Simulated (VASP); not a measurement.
A run of VASP 6.6.1 is set up as follows.

Contents of INCAR:

```
PREC = Accurate
ENCUT = 520
EDIFF = 1E-7
ISMEAR = 0
SIGMA = 0.1
LREAL = F
LASPH = T
NELM = 80
ALGO = Normal
ISIF = 2
LWAVE = F
LCHARG = F
GGA = PE
NBANDS = 19
```

File KPOINTS:

```
Automatic mesh
0
Gamma
  12 12 6
```

POSCAR

```
Cd
1.0
    3.0007103730      0.0000000000      0.0000000000
   -1.5003551865      2.5986914124      0.0000000000
    0.0000000000      0.0000000000      5.9261569577
Cd
2
Direct
    0.3333333333      0.6666666667      0.2500000000
    0.6666666667      0.3333333333      0.7500000000
```

Potentials or basis: VASP PAW PBE potentials, release 64 (Cd).

The run is started by

```console
$ cat potpaw_PBE.64/Cd/POTCAR > POTCAR
$ mpirun -np 1 vasp_std > vasp.out
```

**Question.** Predict the band gap on the k mesh.

**Answer.** Zero (bands 12 and 13 overlap by 4.11 eV).

**Question.** Predict the pressure.

**Answer.** 0.2 GPa.

The PBE single point behind this (2 atoms in its input) took 40 s on one MPI rank of Intel Xeon Platinum 8259CL (Skylake/Cascade Lake). The host was shared with other jobs.
